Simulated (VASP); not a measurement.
# Cr (Im-3m) in VASP: further runs, part 3 of 3

VASP 6.6.1.

## Step 4: Single point, PBE, collinear spin, ferromagnetic start

Contents of INCAR:

```
PREC     = Accurate       # precision mode
ENCUT    = 520            # plane-wave cutoff, eV
EDIFF    = 1E-7           # SCF threshold, eV
ISMEAR   = -1             # smearing method
SIGMA    = 0.05           # smearing width, eV
LREAL    = False          # projectors in reciprocal space
LASPH    = True           # aspherical terms in the spheres
NELM     = 150            # most SCF steps
ALGO     = Normal         # electronic algorithm
ISIF     = 2              # what is computed and relaxed
LWAVE    = False          # write WAVECAR
LCHARG   = False          # write CHGCAR
ISPIN    = 2              # spin polarisation
MAGMOM   = 1.5            # initial moments
LORBIT   = 11             # projections on sites
LMAXMIX  = 4              # l up to which the mixer works
GGA      = PE             # functional
NBANDS   = 16             # bands
```

Contents of KPOINTS:

```
Automatic mesh
0
Gamma
  12 12 12
```

Contents of POSCAR:

```
Cr
1.0
   -1.4240148648      1.4240148648      1.4240148648
    1.4240148648     -1.4240148648      1.4240148648
    1.4240148648      1.4240148648     -1.4240148648
Cr
1
Direct
    0.0000000000      0.0000000000      0.0000000000
```

Potentials or basis: VASP PAW PBE potentials, release 64 (Cr_pv).

Started as:

```bash
$ cat potpaw_PBE.64/Cr_pv/POTCAR > POTCAR
$ mpirun -np 1 vasp_std > vasp.out
```

OUTCAR:

```text
PREC = Accurate
   ENCUT = 520
   EDIFF = 1E-7
   ISMEAR = -1
   LREAL = False
   LASPH = True
   NELM = 150
   ISIF = 2
   ISPIN = 2
   LORBIT = 11
   GGA = PE

 ion  position               nearest neighbor table
   1  0.000  0.000  0.000-

  LATTYP: Found a body centered cubic cell.
 ALAT       =     2.8480297296

  Lattice vectors:

 A1 = (  -1.4240148648,   1.4240148648,   1.4240148648)
 A2 = (   1.4240148648,  -1.4240148648,   1.4240148648)
 A3 = (   1.4240148648,   1.4240148648,  -1.4240148648)

Analysis of symmetry for initial positions (statically):
=====================================================================
 Subroutine PRICEL returns:
 Original cell was already a primitive cell.

 Routine SETGRP: Setting up the symmetry group for a
 body centered cubic supercell.

 Subroutine GETGRP returns: Found 48 space group operations
 (whereof 48 operations were pure point group operations)
 out of a pool of 48 trial point group operations.

The static configuration has the point symmetry O_h .

Analysis of symmetry for dynamics (positions and initial velocities):
=====================================================================
 Subroutine PRICEL returns:
 Original cell was already a primitive cell.

 Routine SETGRP: Setting up the symmetry group for a
 body centered cubic supercell.

 Subroutine GETGRP returns: Found 48 space group operations
 (whereof 48 operations were pure point group operations)
 out of a pool of 48 trial point group operations.

The dynamic configuration has the point symmetry O_h .

Analysis of structural, dynamic, and magnetic symmetry:
=====================================================================
 Subroutine PRICEL returns:
 Original cell was already a primitive cell.

 Routine SETGRP: Setting up the symmetry group for a
 body centered cubic supercell.

 Subroutine GETGRP returns: Found 48 space group operations
 (whereof 48 operations were pure point group operations)
 out of a pool of 48 trial point group operations.

The overall configuration has the point symmetry O_h .

 Subroutine INISYM returns: Found 48 space group operations
 (whereof 48 operations are pure point group operations),
 and found     1 'primitive' translations

----------------------------------------------------------------------------------------

                                     Primitive cell

  volume of cell :      11.5506

  direct lattice vectors                    reciprocal lattice vectors
    -1.424014865  1.424014865  1.424014865     0.000000000  0.351119930  0.351119930
     1.424014865 -1.424014865  1.424014865     0.351119930  0.000000000  0.351119930
     1.424014865  1.424014865 -1.424014865     0.351119930  0.351119930  0.000000000

  length of vectors
     2.466466097  2.466466097  2.466466097     0.496558567  0.496558567  0.496558567

  position of ions in fractional coordinates (direct lattice)
     0.000000000  0.000000000  0.000000000

  ion indices of the primitive-cell ions
   primitive index   ion index
                 1           1

[... 55 lines left out ...]
   total plane-waves  NPLWV =   5832
   dimension x,y,z NGX =    18 NGY =   18 NGZ =   18
   dimension x,y,z NGXF=    36 NGYF=   36 NGZF=   36
   ions per type =               1
   NGX,Y,Z   is equivalent  to a cutoff of  12.13, 12.13, 12.13 a.u.
   NGXF,Y,Z  is equivalent  to a cutoff of  24.26, 24.26, 24.26 a.u.
 SYSTEM =  unknown system
   PREC   = accura    normal or accurate (medium, high low for compatibility)
   ISTART =      0    job   : 0-new  1-cont  2-samecut
   ICHARG =      2    charge: 1-file 2-atom 10-const
   ISPIN  =      2    spin polarized calculation?
   LNONCOLLINEAR =      F non collinear calculations
   LSORBIT =      F    spin-orbit coupling
   LASPH  =      T    aspherical Exc in radial PAW
   ENCUT  =  520.0 eV  38.22 Ry    6.18 a.u.   4.59  4.59  4.59*2*pi/ulx,y,z
   NELM   =    150;   NELMIN=  2; NELMDL= -5     # of ELM steps
   EDIFF  = 0.1E-06   stopping-criterion for ELM
   LREAL  =      F    real-space projection
   EDIFFG = 0.1E-05   stopping-criterion for IOM
   NSW    =      0    number of steps for IOM
   IBRION =     -1    ionic relax: 0-MD 1-quasi-New 2-CG
   NFREE  =      0    steps in history (QN), initial steepest desc. (CG)
   ISIF   =      2    stress and relaxation
   ISYM   =      2    0-nonsym 1-usesym 2-fastsym
   POTIM  = 0.5000    time-step for ionic-motion
   TEBEG  =    0.0;   TEEND  =   0.0 temperature during run
   PSTRESS=    0.0 pullay stress
   NELECT =      12.0000    total number of electrons
   NUPDOWN=      -1.0000    fix difference up-down
   EMIN   =  10.00;   EMAX   =-10.00  energy-range for DOS
   EFERMI =   0.00;   METHOD = LEGACY
   ISMEAR =    -1;   SIGMA  =   0.05  broadening in eV -4-tet -1-fermi 0-gaus
   EFERMI_NEDOS =   21; number of points for ismear=-14 and -15
   IALGO  =     38    algorithm
   IMIX   =      4    mixing-type and parameters
     AMIX     =   0.40;   BMIX     =  1.00
     AMIX_MAG =   1.60;   BMIX_MAG =  1.00
  volume/ion in A,a.u.               =      11.55        77.95
  Fermi-wavevector in a.u.,A,eV,Ry     =   1.658062  3.133283 37.404716  2.749169
  Thomas-Fermi vector in A             =   2.745707
   LORBIT       =     11    0 simple, 1 ext, 2 COOP (PROOUT), +10 PAW based schemes
   GGA     = PE    functional components
   LHFCALC =     F    Hartree Fock is set to
   AEXX    =    0.0000 exact exchange contribution
   IVDW    =     0    specifies the selected vdW correction
   LEPSILON=     F    determine dielectric tensor
   LRPA    =     F    only Hartree local field effects (RPA)
 spin polarized calculation
  energy-cutoff  :      520.00
  volume of cell :       11.55
 maximum number of plane-waves:       323
   NGX =  9   NGY =  9   NGZ =  9

 number of electron      11.9999994 magnetization      -0.0000498

 number of electron      11.9999994 magnetization       0.0000166

 Free energy of the ion-electron system (eV)
  ---------------------------------------------------
  ext. energy  EPLUGINS =         0.00000000
  ---------------------------------------------------
  free energy    TOTEN  =        -9.52178819 eV

  energy without entropy =       -9.51787926  energy(sigma->0) =       -9.51983372

 E-fermi :  10.9649     XC(G=0): -13.6708

 val. band max:       10.8713552324   @ k =   0.1667   0.0000   0.0000
 cond. band min:      11.0404773005   @ k =  -0.3333   0.3333   0.2500
 fundamental gap:      0.1691220681
 Fermi energy:        10.9649048057

 spin component 1

 k-point     1 :       0.0000    0.0000    0.0000
  band No.  band energies     occupation
      1     -31.7286      1.00000
      2     -31.7286      1.00000
      3     -31.7286      1.00000
      4       3.1164      1.00000
      5      10.0800      1.00000
      6      10.0800      1.00000
[... 435 lines left out ...]
      5       8.4562      1.00000
      6      10.8066      0.95957
[... 8 lines left out ...]
     15      42.8754      0.00000
     16      43.3928      0.00000

 [... further k-points ...]

 spin component 2

 k-point     1 :       0.0000    0.0000    0.0000
  band No.  band energies     occupation
      1     -31.7286      1.00000
      2     -31.7286      1.00000
      3     -31.7286      1.00000
      4       3.1164      1.00000
      5      10.0800      1.00000
      6      10.0800      1.00000
[... 435 lines left out ...]
      5       8.4562      1.00000
      6      10.8066      0.95956
[... 8 lines left out ...]
     15      42.8754      0.00000
     16      43.3928      0.00000

 [... further k-points ...]

------------------------ aborting loop because EDIFF is reached ----------------------------------------

  FORCE on cell =-STRESS in cart. coord.  units (eV):
  Direction    XX          YY          ZZ          XY          YZ          ZX
  --------------------------------------------------------------------------------------
  -------------------------------------------------------------------------------------
  Total       -0.0633455     -0.0633455     -0.0633455      0.0000000      0.0000000      0.0000000
  in kB       -8.7866435     -8.7866435     -8.7866435      0.0000000      0.0000000      0.0000000
  external PRESSURE =      -8.7866435 kB  Pullay stress =       0.0000000 kB

 VOLUME and BASIS-vectors are now :
 -----------------------------------------------------------------------------
  energy-cutoff  :      520.00
  volume of cell :       11.55
      direct lattice vectors                 reciprocal lattice vectors
    -1.424014865  1.424014865  1.424014865     0.000000000  0.351119930  0.351119930
     1.424014865 -1.424014865  1.424014865     0.351119930  0.000000000  0.351119930
     1.424014865  1.424014865 -1.424014865     0.351119930  0.351119930  0.000000000

 POSITION                                       TOTAL-FORCE (eV/Angst)
 -----------------------------------------------------------------------------------
      0.00000      0.00000      0.00000         0.000000     -0.000000      0.000000
 -----------------------------------------------------------------------------------
    total drift:                                0.000000      0.000000     -0.000000

  FREE ENERGIE OF THE ION-ELECTRON SYSTEM (eV)
  ---------------------------------------------------
  free  energy   TOTEN  =        -9.5217881854 eV

  energy  without entropy=       -9.5178792556  energy(sigma->0) =       -9.51983372

 total charge

# of ion       s       p       d       tot
------------------------------------------
    1        0.440   6.401   4.220  11.061

 magnetization (x)

# of ion       s       p       d       tot
------------------------------------------
    1       -0.000   0.000   0.000   0.000
```

Wall time 18 s (1 thread of Intel Xeon 6975P-C, shared host); peak memory 0.14 GiB.

Results:

```
Free energy                                           : -9.5218 eV
Pressure                                              : -0.9 GPa
Band gap on the k mesh                                : zero (filled and empty bands overlap)
Net moment                                            : 0.00 μB per cell
Valence electrons inside the program's atomic spheres : Cr 11.06
```

Caveat: the starting moments collapsed, and a magnetic state may lie lower.

## Step 5: Single point, PBE

Contents of INCAR:

```
SYSTEM = Cr
PREC = Accurate ; ENCUT = 520
EDIFF = 1E-7 ; ISMEAR = -1
SIGMA = 0.1 ; LREAL = .FALSE.
LASPH = .TRUE. ; NELM = 80
ALGO = Normal ; ISIF = 2
LWAVE = .FALSE. ; LCHARG = .TRUE.
GGA = PE ; LELF = .TRUE.
LVHAR = .TRUE. ; NBANDS = 12
```

Contents of KPOINTS:

```
Automatic mesh
0
G
  25 25 25
  0 0 0
```

Contents of POSCAR:

```
Cr
1.0
   -1.4243177237      1.4243177237      1.4243177237
    1.4243177237     -1.4243177237      1.4243177237
    1.4243177237      1.4243177237     -1.4243177237
Cr
1
Direct
    0.0000000000      0.0000000000      0.0000000000
```

Started as:

```bash
$ cat potpaw_PBE.64/Cr_pv/POTCAR > POTCAR
$ mpirun -np 1 vasp_std > vasp.out
```

Wall time 31 s (1 thread of Intel Xeon 6975P-C, shared host); peak memory 0.17 GiB.

It converged, with:

```
Free energy            : -9.5274 eV
Pressure               : -0.5 GPa
Band gap on the k mesh : zero (band 6 reaches 13.36 eV, above the bottom of band 7 at 10.06 eV)
```

Levels at points of the mesh, in eV from the Fermi level:
| k point | band 2 | band 3 | band 4 | band 5 | band 6 | band 7 | band 8 | band 9 | band 10 | band 11 |
| --- | --- | --- | --- | --- | --- | --- | --- | --- | --- | --- |
| (0.00, 0.00, 0.00) | -42.73 | -42.73 | -7.86 | -0.91 | -0.91 | -0.91 | 1.14 | 1.14 | 7.11 | 22.29 |

Caveat: the run has no spin polarisation.
